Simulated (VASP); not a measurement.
Runs of VASP 6.6.1 on BaS. The structure is that of space group Fm-3m (No. 225), or close to it. The cells are those of the table. 

```csv
cell,pressure (GPa),moment (μB)
"a = 4.500, b = 4.500, c = 4.485 Å, angles 59.9, 59.9, 90.0°, 2 atoms",0.3,0.00
"a = 4.567, b = 4.567, c = 4.508 Å, angles 59.6, 59.6, 90.0°, 2 atoms",(a),0.00
"a = 4.523, b = 4.523, c = 4.493 Å, angles 59.8, 59.8, 90.0°, 2 atoms",-0.1,0.00
"a = 4.455, b = 4.455, c = 4.470 Å, angles 60.1, 60.1, 90.0°, 2 atoms",1.1,0.00
```

Alike in all rows: task single point; level PBEsol; potentials or basis VASP PAW PBE potentials, release 64 (Ba_sv, S); spin non-collinear, zero start, SOC; k mesh 6 × 6 × 6; cutoff (eV) 520; smearing gaussian 0.01 eV.

Problem. Estimate the missing entries.

Solution. (a) -0.8.

Caveats: the PAW data sets were made with another functional, which shifts forces and pressure a little.

Run times: 4 timed runs behind this (PBEsol single point with spin-orbit coupling; inputs of 2 atoms) needed 2.1 to 2.6 min of wall time each, on one MPI rank of AMD EPYC 9R14 (Zen 4). Launch command: `mpirun -np 1 vasp_ncl > vasp.out`. The hosts were shared, so the times are rough.
